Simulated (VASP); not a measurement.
# Al6N (R-3) in VASP: a series of runs

The runs below take Al6N through single point, with PBE.

Program: VASP 6.6.1. These are calculated values, not measurements. Logs are shortened: lines on timing, memory, paths and dates and some standing lists are left out, and cuts for length are marked.

## 1. The cell of the first run

It takes space group R-3 (No. 148, trigonal). The conventional cell has a = 4.998 Å, b = 4.998 Å, c = 14.081 Å, α = 90.00°, β = 90.00°, γ = 120.00°. Al (site symmetry 1) has 1 N at 2.08 Å within 2.7 Å. Within 2.7 Å of N (site symmetry -3) lie 6 Al at 2.08 Å.

## 2. Single point, PBE (with an interstitial atom)

INCAR reads:

```
SYSTEM = Al6N
ALGO = Normal ; EDIFF = 1E-6
ENCUT = 600 ; GGA = PE
GGA_COMPAT = .False. ; ISIF = 2
ISMEAR = 0 ; LASPH = .True.
LCHARG = .True. ; LELF = .True.
LREAL = .False. ; LVHAR = .True.
LWAVE = .False. ; NBANDS = 20
NELM = 120 ; PREC = Accurate
SIGMA = 0.2
```

KPOINTS reads:

```
k-points
0
Gamma
  4 4 4
  0 0 0
```

POSCAR reads:

```
Al6N
1.0
    2.4990072478      1.4428025089      4.6935649833
   -2.4990072478      1.4428025089      4.6935649833
    0.0000000000     -2.8856050127      4.6935649849
Al N
6 1
Direct
    0.0807661412      0.7503455681      0.4259376353
    0.7503455681      0.4259376353      0.0807661412
    0.4259376353      0.0807661412      0.7503455681
    0.9192338588      0.2496544319      0.5740623647
    0.2496544319      0.5740623647      0.9192338588
    0.5740623647      0.9192338588      0.2496544319
    0.0000000000      0.0000000000      0.0000000000
```

Potentials or basis: VASP PAW PBE potentials, release 64 (Al, N).

The run is started by

```bash
$ cat potpaw_PBE.64/Al/POTCAR potpaw_PBE.64/N/POTCAR > POTCAR
$ mpirun -np 1 vasp_std > vasp.out
```

OUTCAR:

```text
SYSTEM = Al6N
   EDIFF = 1E-6
   ENCUT = 600
   GGA = PE
   ISIF = 2
   ISMEAR = 0
   LASPH = .True.
   LREAL = .False.
   NELM = 120
   PREC = Accurate

 ion  position               nearest neighbor table
   1  0.081  0.750  0.426-   7 2.08   4 2.82   6 2.83   5 2.83   2 2.83   3 2.83   2 2.90   3 2.90
                             4 2.91   3 2.92   2 2.92   5 2.95   6 2.95
   2  0.750  0.426  0.081-   7 2.08   5 2.82   4 2.83   6 2.83   1 2.83   3 2.83   3 2.90   1 2.90
                             5 2.91   1 2.92   3 2.92   6 2.95   4 2.95
   3  0.426  0.081  0.750-   7 2.08   6 2.82   4 2.83   5 2.83   2 2.83   1 2.83   2 2.90   1 2.90
                             6 2.91   1 2.92   2 2.92   5 2.95   4 2.95
   4  0.919  0.250  0.574-   7 2.08   1 2.82   3 2.83   2 2.83   5 2.83   6 2.83   5 2.90   6 2.90
                             1 2.91   6 2.92   5 2.92   2 2.95   3 2.95
   5  0.250  0.574  0.919-   7 2.08   2 2.82   1 2.83   3 2.83   4 2.83   6 2.83   6 2.90   4 2.90
                             2 2.91   4 2.92   6 2.92   3 2.95   1 2.95
   6  0.574  0.919  0.250-   7 2.08   3 2.82   1 2.83   2 2.83   5 2.83   4 2.83   5 2.90   4 2.90
                             3 2.91   4 2.92   5 2.92   2 2.95   1 2.95
   7  0.000  0.000  0.000-   3 2.08   6 2.08   4 2.08   1 2.08   5 2.08   2 2.08

  LATTYP: Found a trigonal (rhomboedric) cell.
 ALAT       =     5.5096523082
 COS(alpha) =     0.5885504035

  Lattice vectors:

 A1 = (   2.4990072478,   1.4428025089,   4.6935649833)
 A2 = (  -2.4990072478,   1.4428025089,   4.6935649833)
 A3 = (   0.0000000000,  -2.8856050127,   4.6935649849)

Analysis of symmetry for initial positions (statically):
=====================================================================
 Subroutine PRICEL returns:
 Original cell was already a primitive cell.

 Routine SETGRP: Setting up the symmetry group for a
 trigonal (rhombohedral) supercell.

 Subroutine GETGRP returns: Found  6 space group operations
 (whereof  6 operations were pure point group operations)
 out of a pool of 12 trial point group operations.

The static configuration has the point symmetry S_6 .

Analysis of symmetry for dynamics (positions and initial velocities):
=====================================================================
 Subroutine PRICEL returns:
 Original cell was already a primitive cell.

 Routine SETGRP: Setting up the symmetry group for a
 trigonal (rhombohedral) supercell.

 Subroutine GETGRP returns: Found  6 space group operations
 (whereof  6 operations were pure point group operations)
 out of a pool of 12 trial point group operations.

The dynamic configuration has the point symmetry S_6 .

 Subroutine INISYM returns: Found  6 space group operations
 (whereof  6 operations are pure point group operations),
 and found     1 'primitive' translations

----------------------------------------------------------------------------------------

                                     Primitive cell

  volume of cell :     101.5380

  direct lattice vectors                    reciprocal lattice vectors
     2.499007248  1.442802509  4.693564983     0.200079452  0.115515925  0.071019222
    -2.499007248  1.442802509  4.693564983    -0.200079452  0.115515925  0.071019222
     0.000000000 -2.885605013  4.693564985     0.000000000 -0.231031851  0.071019222

  length of vectors
     5.509652308  5.509652308  5.509652308     0.241701150  0.241701150  0.241701150

  position of ions in fractional coordinates (direct lattice)
     0.080766141  0.750345568  0.425937635
     0.750345568  0.425937635  0.080766141
     0.425937635  0.080766141  0.750345568
     0.919233859  0.249654432  0.574062365
     0.249654432  0.574062365  0.919233859
     0.574062365  0.919233859  0.249654432
     0.000000000  0.000000000  0.000000000

  ion indices of the primitive-cell ions
   primitive index   ion index
                 1           1
                 2           2
                 3           3
                 4           4
                 5           5
                 6           6
                 7           7

----------------------------------------------------------------------------------------

 KPOINTS: k-points

Automatic generation of k-mesh.
 Grid dimensions read from file:
 generate k-points for:    4    4    4

 Generating k-lattice:

  Cartesian coordinates                     Fractional coordinates (reciprocal lattice)
     0.050019863  0.028878981  0.017754805     0.250000000  0.000000000  0.000000000
    -0.050019863  0.028878981  0.017754805     0.000000000  0.250000000  0.000000000
     0.000000000 -0.057757963  0.017754806     0.000000000  0.000000000  0.250000000

  Length of vectors
     0.060425287  0.060425287  0.060425287

  Shift w.r.t. Gamma in fractional coordinates (k-lattice)
     0.000000000  0.000000000  0.000000000

 Subroutine IBZKPT returns following result:
 ===========================================

 Found     14 irreducible k-points:

 Following reciprocal coordinates:
            Coordinates               Weight
  0.000000  0.000000  0.000000      1.000000
  0.250000 -0.000000  0.000000      6.000000
  0.500000 -0.000000  0.000000      3.000000
  0.250000  0.250000  0.000000      6.000000
  0.500000  0.250000  0.000000      6.000000
  0.500000 -0.000000 -0.250000      6.000000
 -0.250000  0.250000  0.000000      6.000000
  0.500000  0.500000  0.000000      3.000000
  0.250000  0.250000  0.250000      2.000000
  0.500000  0.250000  0.250000      6.000000
 -0.250000  0.250000  0.250000      6.000000
  0.500000  0.500000  0.250000      6.000000
 -0.250000  0.500000  0.250000      6.000000
  0.500000  0.500000  0.500000      1.000000
   k-points           NKPTS =     14   k-points in BZ     NKDIM =     14   number of bands    NBANDS=     20
   number of dos      NEDOS =    301   number of ions     NIONS =      7
   total plane-waves  NPLWV = 110592
   dimension x,y,z NGX =    48 NGY =   48 NGZ =   48
   dimension x,y,z NGXF=    96 NGYF=   96 NGZF=   96
   ions per type =               6   1
   NGX,Y,Z   is equivalent  to a cutoff of  14.48, 14.48, 14.48 a.u.
   NGXF,Y,Z  is equivalent  to a cutoff of  28.97, 28.97, 28.97 a.u.
 SYSTEM =  Al6N
   PREC   = accura    normal or accurate (medium, high low for compatibility)
   ISTART =      0    job   : 0-new  1-cont  2-samecut
   ICHARG =      2    charge: 1-file 2-atom 10-const
   ISPIN  =      1    spin polarized calculation?
   LNONCOLLINEAR =      F non collinear calculations
   LSORBIT =      F    spin-orbit coupling
   LASPH  =      T    aspherical Exc in radial PAW
   ENCUT  =  600.0 eV  44.10 Ry    6.64 a.u.  11.00 11.00 11.00*2*pi/ulx,y,z
   NELM   =    120;   NELMIN=  2; NELMDL= -5     # of ELM steps
   EDIFF  = 0.1E-05   stopping-criterion for ELM
   LREAL  =      F    real-space projection
   EDIFFG = 0.1E-04   stopping-criterion for IOM
   NSW    =      0    number of steps for IOM
   IBRION =     -1    ionic relax: 0-MD 1-quasi-New 2-CG
   NFREE  =      0    steps in history (QN), initial steepest desc. (CG)
   ISIF   =      2    stress and relaxation
   ISYM   =      2    0-nonsym 1-usesym 2-fastsym
   POTIM  = 0.5000    time-step for ionic-motion
   TEBEG  =    0.0;   TEEND  =   0.0 temperature during run
   PSTRESS=    0.0 pullay stress
   NELECT =      23.0000    total number of electrons
   NUPDOWN=      -1.0000    fix difference up-down
   EMIN   =  10.00;   EMAX   =-10.00  energy-range for DOS
   EFERMI =   0.00;   METHOD = LEGACY
   ISMEAR =     0;   SIGMA  =   0.20  broadening in eV -4-tet -1-fermi 0-gaus
   EFERMI_NEDOS =   21; number of points for ismear=-14 and -15
   IALGO  =     38    algorithm
   IMIX   =      4    mixing-type and parameters
     AMIX     =   0.40;   BMIX     =  1.00
     AMIX_MAG =   1.60;   BMIX_MAG =  1.00
  volume/ion in A,a.u.               =      14.51        97.89
  Fermi-wavevector in a.u.,A,eV,Ry     =   0.997948  1.885848 13.550047  0.995900
  Thomas-Fermi vector in A             =   2.130139
   LORBIT       =      0    0 simple, 1 ext, 2 COOP (PROOUT), +10 PAW based schemes
   GGA     = PE    functional components
   LHFCALC =     F    Hartree Fock is set to
   AEXX    =    0.0000 exact exchange contribution
   IVDW    =     0    specifies the selected vdW correction
   LEPSILON=     F    determine dielectric tensor
   LRPA    =     F    only Hartree local field effects (RPA)
 non-spin polarized calculation
 Gauss-broadening in eV      SIGMA  =   0.20
  energy-cutoff  :      600.00
  volume of cell :      101.54
 maximum number of plane-waves:      3400
 NGX is ok and might be reduce to    48

 number of electron      23.0000000 magnetization

 Free energy of the ion-electron system (eV)
  ---------------------------------------------------
  ext. energy  EPLUGINS =         0.00000000
  ---------------------------------------------------
  free energy    TOTEN  =       -31.26584230 eV

  energy without entropy =      -31.19237428  energy(sigma->0) =      -31.22910829

 E-fermi :   8.4063     XC(G=0): -10.4686

 val. band max:        8.4055944775   @ k =   0.5000   0.5000   0.2500
 cond. band min:       8.4815998944   @ k =   0.5000   0.2500   0.2500
 fundamental gap:      0.0760054169
 Fermi energy:         8.4063287871

 k-point     1 :       0.0000    0.0000    0.0000
  band No.  band energies     occupation
      1      -8.1925      2.00000
      2      -1.1125      2.00000
      3       1.2954      2.00000
      4       1.7672      2.00000
      5       1.7672      2.00000
      6       4.3059      2.00000
[... 12 lines left out ...]
     19      13.5971      0.00000
     20      15.7731      0.00000

 k-point     2 :       0.2500   -0.0000    0.0000
  band No.  band energies     occupation
      1      -8.1200      2.00000
      2      -1.1564      2.00000
      3       1.2448      2.00000
      4       1.5141      2.00000
      5       1.5925      2.00000
      6       3.8012      2.00000
[... 268 lines left out ...]
 k-point    14 :       0.5000    0.5000    0.5000
  band No.  band energies     occupation
      1      -8.1002      2.00000
      2      -1.5768      2.00000
      3       1.1642      2.00000
      4       1.6344      2.00000
      5       1.6344      2.00000
      6       3.6746      2.00000
[... 12 lines left out ...]
     19      12.5432      0.00000
     20      13.1339      0.00000

------------------------ aborting loop because EDIFF is reached ----------------------------------------

  FORCE on cell =-STRESS in cart. coord.  units (eV):
  Direction    XX          YY          ZZ          XY          YZ          ZX
  --------------------------------------------------------------------------------------
  -------------------------------------------------------------------------------------
  Total        0.1160833      0.1160833     -0.4180200      0.0000000     -0.0000000     -0.0000000
  in kB        1.8316889      1.8316889     -6.5959779      0.0000002     -0.0000000     -0.0000000
  external PRESSURE =      -0.9775334 kB  Pullay stress =       0.0000000 kB

 VOLUME and BASIS-vectors are now :
 -----------------------------------------------------------------------------
  energy-cutoff  :      600.00
  volume of cell :      101.54
      direct lattice vectors                 reciprocal lattice vectors
     2.499007248  1.442802509  4.693564983     0.200079452  0.115515925  0.071019222
    -2.499007248  1.442802509  4.693564983    -0.200079452  0.115515925  0.071019222
     0.000000000 -2.885605013  4.693564985     0.000000000 -0.231031851  0.071019222

 POSITION                                       TOTAL-FORCE (eV/Angst)
 -----------------------------------------------------------------------------------
     -1.67328     -0.02996      5.90004         0.038088     -0.047218     -0.014506
      0.81070      1.46409      5.90004        -0.059936     -0.009376     -0.014506
      0.86259     -1.43413      5.90004         0.021848      0.056594     -0.014506
      1.67328      0.02996      8.18065        -0.038088      0.047218      0.014506
     -0.81070     -1.46409      8.18065         0.059936      0.009376      0.014506
     -0.86259      1.43413      8.18065        -0.021848     -0.056594      0.014506
      0.00000      0.00000      0.00000         0.000000     -0.000000     -0.000000
 -----------------------------------------------------------------------------------
    total drift:                                0.000000      0.000000     -0.000000

  FREE ENERGIE OF THE ION-ELECTRON SYSTEM (eV)
  ---------------------------------------------------
  free  energy   TOTEN  =       -31.2658422998 eV

  energy  without entropy=      -31.1923742771  energy(sigma->0) =      -31.22910829
```

It took 63 s on 1 thread of Intel Xeon 8481C, shared host; peak memory 0.29 GiB.

Results:

```yaml
Free_energy: -31.2658 eV
Pressure: -0.1 GPa
Largest_force: 0.062 eV/Å
Band_gap_on_the_k_mesh: zero (an odd number of electrons rules out a gap without spin polarisation)
```

Forces on the atoms (eV/Å):
```
Al   0.038 -0.047 -0.015
Al  -0.060 -0.009 -0.015
Al   0.022  0.057 -0.015
Al  -0.038  0.047  0.015
Al   0.060  0.009  0.015
Al  -0.022 -0.057  0.015
N    0.000  0.000  0.000
```

Stress tensor (GPa, compression positive):
```
 0.18  0.00  0.00
 0.00  0.18  0.00
 0.00  0.00 -0.66
```

Levels at points of the mesh, in eV from the Fermi level:
```csv
k point,band 8,band 9,band 10,band 11,band 12,band 13,band 14,band 15,band 16,band 17
"(0.00, 0.00, 0.00)",-2.93,-2.93,-1.65,-1.65,-1.53,-1.30,-0.56,-0.56,2.96,4.30
"(0.50, 0.00, 0.00)",-3.81,-3.28,-1.35,-1.23,-0.21,0.96,2.30,2.59,3.91,4.35
"(0.50, 0.50, 0.00)",-2.69,-2.53,-2.07,1.41,1.51,1.66,1.77,2.22,2.90,3.64
"(0.50, 0.50, 0.50)",-3.35,-2.75,-1.11,-1.11,-0.77,0.88,0.88,2.20,2.64,4.08
```

Caveat: the k points lie up to 0.38 Å⁻¹ apart, too coarse for converged energies and pressures of a metal; the cell differs from its parent crystal (with an interstitial atom).

## 3. Single point, PBE

INCAR reads:

```
SYSTEM = Al6N
ALGO = Normal
EDIFF = 1E-6
ENCUT = 600
GGA = PE
GGA_COMPAT = .FALSE.
ISIF = 2
ISMEAR = 0
LASPH = .TRUE.
LCHARG = .FALSE.
LREAL = .FALSE.
LWAVE = .FALSE.
NBANDS = 20
NELM = 120
PREC = Accurate
SIGMA = 0.2
```

KPOINTS reads:

```
k-points
0
G
  4 4 4
  0 0 0
```

POSCAR reads:

```
Al6N
1.0
    2.4623847119      1.4216584780      4.8356255551
   -2.4623847119      1.4216584780      4.8356255551
    0.0000000000     -2.8433169507      4.8356255567
Al N
6 1
Direct
    0.4247483039      0.0815333869      0.7513554199
    0.7513554199      0.4247483039      0.0815333869
    0.0815333869      0.7513554199      0.4247483039
    0.5752516961      0.9184666131      0.2486445801
    0.2486445801      0.5752516961      0.9184666131
    0.9184666131      0.2486445801      0.5752516961
    0.0000000000      0.0000000000      0.0000000000
```

Potentials or basis: VASP PAW PBE potentials, release 64 (Al, N).

The run is started by

```bash
$ cat potpaw_PBE.64/Al/POTCAR potpaw_PBE.64/N/POTCAR > POTCAR
$ mpirun -np 1 vasp_std > vasp.out
```

Wall time 84 s (1 thread of AMD EPYC (Zen 3), shared host); peak memory 0.26 GiB.

It converged, with:

```
Free energy            : -31.2530 eV
Pressure               : -0.1 GPa
Largest force          : 0.011 eV/Å
Band gap on the k mesh : zero (an odd number of electrons rules out a gap without spin polarisation)
```

Forces in eV/Å, atoms in the order of the input:
```
Al  -0.009  0.001  0.008
Al   0.004 -0.008  0.008
Al   0.005  0.007  0.008
Al   0.009 -0.001 -0.008
Al  -0.004  0.008 -0.008
Al  -0.005 -0.007 -0.008
N    0.000  0.000  0.000
```

Stress tensor (GPa, compression positive):
```
 0.12  0.00  0.00
 0.00  0.12  0.00
 0.00  0.00 -0.61
```

Levels at points of the mesh, in eV from the Fermi level:
```tsv
k point	band 8	band 9	band 10	band 11	band 12	band 13	band 14	band 15	band 16	band 17
(0.00, 0.00, 0.00)	-2.75	-2.75	-1.59	-1.54	-1.54	-1.32	-0.42	-0.42	2.70	4.35
(0.50, 0.00, 0.00)	-3.77	-3.35	-1.60	-1.34	0.01	1.14	2.28	2.68	4.16	4.50
(0.50, 0.50, 0.00)	-2.62	-2.48	-2.16	1.09	1.16	1.42	1.78	2.37	3.14	3.69
(0.50, 0.50, 0.50)	-3.13	-2.66	-1.04	-1.04	-0.87	0.92	0.92	1.73	1.98	3.65
```

Caveat: the k points lie up to 0.38 Å⁻¹ apart, too coarse for converged energies and pressures of a metal.

The gap in the log of VASP goes by the Fermi energy; the results here count the filled bands.